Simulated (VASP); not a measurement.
# CsSm3 (Pm-3m) in VASP: single point with PBE

Aim: the single point of CsSm3 with PBE.

All numbers are computed with VASP 6.6.1; they aren't measurements. Logs are shortened: lines on timing, memory, paths and dates and some standing lists are left out, and cuts for length are marked.

## (1) The cell of the first run

Symmetry: Pm-3m, No. 221, cubic system. Conventional cell: a = 5.428 Å, b = 5.428 Å, c = 5.428 Å, α = 90.00°, β = 90.00°, γ = 90.00°. Cs (site symmetry m-3m) has 12 Sm at 3.84 Å within 5.0 Å. Within 5.0 Å of Sm (site symmetry 4/mmm) lie 4 Cs at 3.84 Å and 8 Sm at 3.84 Å.

The cell was generated, and may not be a known phase.

## (2) Single point, PBE

Input file INCAR:

```
SYSTEM = CsSm3
PREC = Accurate ; ENCUT = 690
EDIFF = 1E-6 ; ISMEAR = 0
SIGMA = 0.1 ; LREAL = .FALSE.
LASPH = .TRUE. ; NELM = 300
ALGO = All ; ISIF = 2
LWAVE = .FALSE. ; LCHARG = .FALSE.
GGA = PE ; NBANDS = 36
GGA_COMPAT = .FALSE. ; LMAXMIX = 6
ISEARCH = 1 ; KPAR = 4
```

Input file KPOINTS:

```
regular mesh
0
G
  4 4 4
  0 0 0
```

Input file POSCAR:

```
CsSm3
1.0
    5.4275790300      0.0000000000      0.0000000000
    0.0000000000      5.4275790300      0.0000000000
    0.0000000000      0.0000000000      5.4275790300
Cs Sm
1 3
Direct
    0.5000000000      0.5000000000      0.5000000000
    0.5000000000      0.0000000000      0.0000000000
    0.0000000000      0.5000000000      0.0000000000
    0.0000000000      0.0000000000      0.5000000000
```

Potentials or basis: VASP PAW PBE potentials, release 64 (Cs_sv, Sm).

Launch:

```
$ cat potpaw_PBE.64/Cs_sv/POTCAR potpaw_PBE.64/Sm/POTCAR > POTCAR
$ mpirun -np 4 vasp_std > vasp.out
```

OUTCAR:

```text
SYSTEM = CsSm3
   PREC = Accurate
   ENCUT = 690
   EDIFF = 1E-6
   ISMEAR = 0
   LREAL = .FALSE.
   LASPH = .TRUE.
   NELM = 300
   ISIF = 2
   GGA = PE

 ion  position               nearest neighbor table
   1  0.500  0.500  0.500-
   2  0.500  0.000  0.000-
   3  0.000  0.500  0.000-
   4  0.000  0.000  0.500-

  LATTYP: Found a simple cubic cell.
 ALAT       =     5.4275790300

  Lattice vectors:

 A1 = (   5.4275790300,   0.0000000000,   0.0000000000)
 A2 = (   0.0000000000,   5.4275790300,   0.0000000000)
 A3 = (   0.0000000000,   0.0000000000,   5.4275790300)

Analysis of symmetry for initial positions (statically):
=====================================================================
 Subroutine PRICEL returns:
 Original cell was already a primitive cell.

 Routine SETGRP: Setting up the symmetry group for a
 simple cubic supercell.

 Subroutine GETGRP returns: Found 48 space group operations
 (whereof 48 operations were pure point group operations)
 out of a pool of 48 trial point group operations.

The static configuration has the point symmetry O_h .

Analysis of symmetry for dynamics (positions and initial velocities):
=====================================================================
 Subroutine PRICEL returns:
 Original cell was already a primitive cell.

 Routine SETGRP: Setting up the symmetry group for a
 simple cubic supercell.

 Subroutine GETGRP returns: Found 48 space group operations
 (whereof 48 operations were pure point group operations)
 out of a pool of 48 trial point group operations.

The dynamic configuration has the point symmetry O_h .

 Subroutine INISYM returns: Found 48 space group operations
 (whereof 48 operations are pure point group operations),
 and found     1 'primitive' translations

----------------------------------------------------------------------------------------

                                     Primitive cell

  volume of cell :     159.8890

  direct lattice vectors                    reciprocal lattice vectors
     5.427579030  0.000000000  0.000000000     0.184244208  0.000000000  0.000000000
     0.000000000  5.427579030  0.000000000     0.000000000  0.184244208  0.000000000
     0.000000000  0.000000000  5.427579030     0.000000000  0.000000000  0.184244208

  length of vectors
     5.427579030  5.427579030  5.427579030     0.184244208  0.184244208  0.184244208

  position of ions in fractional coordinates (direct lattice)
     0.500000000  0.500000000  0.500000000
     0.500000000  0.000000000  0.000000000
     0.000000000  0.500000000  0.000000000
     0.000000000  0.000000000  0.500000000

  ion indices of the primitive-cell ions
   primitive index   ion index
                 1           1
                 2           2
                 3           3
                 4           4

----------------------------------------------------------------------------------------

 KPOINTS: regular mesh

Automatic generation of k-mesh.
 Grid dimensions read from file:
 generate k-points for:    4    4    4

 Generating k-lattice:

  Cartesian coordinates                     Fractional coordinates (reciprocal lattice)
     0.046061052  0.000000000  0.000000000     0.250000000  0.000000000  0.000000000
     0.000000000  0.046061052  0.000000000     0.000000000  0.250000000  0.000000000
     0.000000000  0.000000000  0.046061052     0.000000000  0.000000000  0.250000000

  Length of vectors
     0.046061052  0.046061052  0.046061052

  Shift w.r.t. Gamma in fractional coordinates (k-lattice)
     0.000000000  0.000000000  0.000000000

 Subroutine IBZKPT returns following result:
 ===========================================

 Found     10 irreducible k-points:

 Following reciprocal coordinates:
            Coordinates               Weight
  0.000000  0.000000  0.000000      1.000000
  0.250000  0.000000  0.000000      6.000000
  0.500000  0.000000  0.000000      3.000000
  0.250000  0.250000  0.000000     12.000000
  0.500000  0.250000  0.000000     12.000000
  0.500000  0.500000  0.000000      3.000000
  0.250000  0.250000  0.250000      8.000000
  0.500000  0.250000  0.250000     12.000000
  0.500000  0.500000  0.250000      6.000000
  0.500000  0.500000  0.500000      1.000000
   k-points           NKPTS =     10   k-points in BZ     NKDIM =     10   number of bands    NBANDS=     36
   number of dos      NEDOS =    301   number of ions     NIONS =      4
   total plane-waves  NPLWV = 110592
   dimension x,y,z NGX =    48 NGY =   48 NGZ =   48
   dimension x,y,z NGXF=    96 NGYF=   96 NGZF=   96
   ions per type =               1   3
   NGX,Y,Z   is equivalent  to a cutoff of  14.70, 14.70, 14.70 a.u.
   NGXF,Y,Z  is equivalent  to a cutoff of  29.40, 29.40, 29.40 a.u.
 SYSTEM =  CsSm3
   PREC   = accura    normal or accurate (medium, high low for compatibility)
   ISTART =      0    job   : 0-new  1-cont  2-samecut
   ICHARG =      2    charge: 1-file 2-atom 10-const
   ISPIN  =      1    spin polarized calculation?
   LNONCOLLINEAR =      F non collinear calculations
   LSORBIT =      F    spin-orbit coupling
   LASPH  =      T    aspherical Exc in radial PAW
   ENCUT  =  690.0 eV  50.71 Ry    7.12 a.u.  11.62 11.62 11.62*2*pi/ulx,y,z
   NELM   =    300;   NELMIN=  2; NELMDL= -5     # of ELM steps
   EDIFF  = 0.1E-05   stopping-criterion for ELM
   LREAL  =      F    real-space projection
   EDIFFG = 0.1E-04   stopping-criterion for IOM
   NSW    =      0    number of steps for IOM
   IBRION =     -1    ionic relax: 0-MD 1-quasi-New 2-CG
   NFREE  =      0    steps in history (QN), initial steepest desc. (CG)
   ISIF   =      2    stress and relaxation
   ISYM   =      2    0-nonsym 1-usesym 2-fastsym
   POTIM  = 0.5000    time-step for ionic-motion
   TEBEG  =    0.0;   TEEND  =   0.0 temperature during run
   PSTRESS=    0.0 pullay stress
   NELECT =      57.0000    total number of electrons
   NUPDOWN=      -1.0000    fix difference up-down
   EMIN   =  10.00;   EMAX   =-10.00  energy-range for DOS
   EFERMI =   0.00;   METHOD = LEGACY
   ISMEAR =     0;   SIGMA  =   0.10  broadening in eV -4-tet -1-fermi 0-gaus
   EFERMI_NEDOS =   21; number of points for ismear=-14 and -15
   IALGO  =     58    algorithm
   IMIX   =      4    mixing-type and parameters
     AMIX     =   0.40;   BMIX     =  1.00
     AMIX_MAG =   1.60;   BMIX_MAG =  1.00
  volume/ion in A,a.u.               =      39.97       269.75
  Fermi-wavevector in a.u.,A,eV,Ry     =   1.160808  2.193609 18.333505  1.347475
  Thomas-Fermi vector in A             =   2.297386
   LORBIT       =      0    0 simple, 1 ext, 2 COOP (PROOUT), +10 PAW based schemes
   GGA     = PE    functional components
   LHFCALC =     F    Hartree Fock is set to
   AEXX    =    0.0000 exact exchange contribution
   IVDW    =     0    specifies the selected vdW correction
   LEPSILON=     F    determine dielectric tensor
   LRPA    =     F    only Hartree local field effects (RPA)
 non-spin polarized calculation
 Gauss-broadening in eV      SIGMA  =   0.10
  energy-cutoff  :      690.00
  volume of cell :      159.89
 maximum number of plane-waves:      6704
 NGX is ok and might be reduce to    48

 number of electron      57.0000014 magnetization

 Free energy of the ion-electron system (eV)
  ---------------------------------------------------
  ext. energy  EPLUGINS =         0.00000000
  ---------------------------------------------------
  free energy    TOTEN  =       -11.71295653 eV

  energy without entropy =      -11.31714085  energy(sigma->0) =      -11.51504869

 E-fermi :   2.8565     XC(G=0):  -9.1332

 val. band max:        2.8565236381   @ k =   0.2500   0.2500   0.0000
 cond. band min:       2.8583509136   @ k =   0.2500   0.2500   0.0000
 fundamental gap:      0.0018272755
 Fermi energy:         2.8565201828

 k-point     1 :       0.0000    0.0000    0.0000
  band No.  band energies     occupation
      1     -36.9536      2.00000
      2     -36.9027      2.00000
      3     -36.9027      2.00000
      4     -19.5930      2.00000
      5     -16.9010      2.00000
      6     -16.9010      2.00000
[... 28 lines left out ...]
     35       2.8803      0.74150
     36       3.0227      0.01917

 k-point     2 :       0.2500    0.0000    0.0000
  band No.  band energies     occupation
      1     -36.9471      2.00000
      2     -36.9092      2.00000
      3     -36.9027      2.00000
      4     -19.5979      2.00000
      5     -16.8683      2.00000
      6     -16.8683      2.00000
[... 28 lines left out ...]
     35       2.9504      0.18634
     36       3.0194      0.02175

 k-point     3 :       0.5000    0.0000    0.0000
  band No.  band energies     occupation
      1     -36.9366      2.00000
      2     -36.9197      2.00000
      3     -36.9026      2.00000
      4     -19.6026      2.00000
      5     -16.8212      2.00000
      6     -16.8212      2.00000
[... 28 lines left out ...]
     35       3.0137      0.02682
     36       3.0192      0.02183

 k-point     4 :       0.2500    0.2500    0.0000
  band No.  band energies     occupation
      1     -36.9414      2.00000
      2     -36.9111      2.00000
      3     -36.9064      2.00000
      4     -19.5997      2.00000
      5     -16.8723      2.00000
      6     -16.8347      2.00000
[... 28 lines left out ...]
     35       3.0159      0.02474
     36       3.0367      0.01108

 k-point     5 :       0.5000    0.2500    0.0000
  band No.  band energies     occupation
      1     -36.9316      2.00000
      2     -36.9196      2.00000
      3     -36.9076      2.00000
      4     -19.6016      2.00000
      5     -16.8318      2.00000
      6     -16.8202      2.00000
[... 109 lines left out ...]
 k-point     8 :       0.5000    0.2500    0.2500
  band No.  band energies     occupation
      1     -36.9280      2.00000
      2     -36.9195      2.00000
      3     -36.9110      2.00000
      4     -19.5973      2.00000
      5     -16.8944      2.00000
      6     -16.8431      2.00000
[... 28 lines left out ...]
     35       3.0204      0.02079
     36       3.0453      0.00780

 k-point     9 :       0.5000    0.5000    0.2500
  band No.  band energies     occupation
      1     -36.9195      2.00000
      2     -36.9195      2.00000
      3     -36.9195      2.00000
      4     -19.5930      2.00000
      5     -16.9151      2.00000
      6     -16.8907      2.00000
[... 28 lines left out ...]
     35       3.0078      0.03310
     36       3.0325      0.01312

 k-point    10 :       0.5000    0.5000    0.5000
  band No.  band energies     occupation
      1     -36.9194      2.00000
      2     -36.9194      2.00000
      3     -36.9194      2.00000
      4     -19.5853      2.00000
      5     -16.9783      2.00000
      6     -16.9053      2.00000
[... 28 lines left out ...]
     35       3.0028      0.03937
     36       3.0327      0.01307

------------------------ aborting loop because EDIFF is reached ----------------------------------------

  FORCE on cell =-STRESS in cart. coord.  units (eV):
  Direction    XX          YY          ZZ          XY          YZ          ZX
  --------------------------------------------------------------------------------------
  -------------------------------------------------------------------------------------
  Total       -0.3891604     -0.3891604     -0.3891604     -0.0000000     -0.0000000      0.0000000
  in kB       -3.8996060     -3.8996060     -3.8996060     -0.0000000     -0.0000000      0.0000000
  external PRESSURE =      -3.8996060 kB  Pullay stress =       0.0000000 kB

 VOLUME and BASIS-vectors are now :
 -----------------------------------------------------------------------------
  energy-cutoff  :      690.00
  volume of cell :      159.89
      direct lattice vectors                 reciprocal lattice vectors
     5.427579030  0.000000000  0.000000000     0.184244208  0.000000000  0.000000000
     0.000000000  5.427579030  0.000000000     0.000000000  0.184244208  0.000000000
     0.000000000  0.000000000  5.427579030     0.000000000  0.000000000  0.184244208

 POSITION                                       TOTAL-FORCE (eV/Angst)
 -----------------------------------------------------------------------------------
      2.71379      2.71379      2.71379         0.000000      0.000000      0.000000
      2.71379      0.00000      0.00000         0.000000      0.000000      0.000000
      0.00000      2.71379      0.00000         0.000000      0.000000      0.000000
      0.00000      0.00000      2.71379         0.000000      0.000000      0.000000
 -----------------------------------------------------------------------------------
    total drift:                                0.000000      0.000000      0.000000

  FREE ENERGIE OF THE ION-ELECTRON SYSTEM (eV)
  ---------------------------------------------------
  free  energy   TOTEN  =       -11.7129565339 eV

  energy  without entropy=      -11.3171350530  energy(sigma->0) =      -11.51504579
```

Wall time 8.8 min (4 MPI ranks of Intel Xeon Platinum 8375C at 2.90GHz (Ice Lake), shared host); peak memory 0.44 GiB.

What came out:

- Free energy: -11.7130 eV
- Pressure: -0.4 GPa
- Band gap on the k mesh: zero (an odd number of electrons rules out a gap without spin polarisation)

Caveat: spin-orbit coupling is left out, which moves the levels of the heavy elements; semilocal functionals describe open f shells poorly, which spoils levels, moments and volumes.
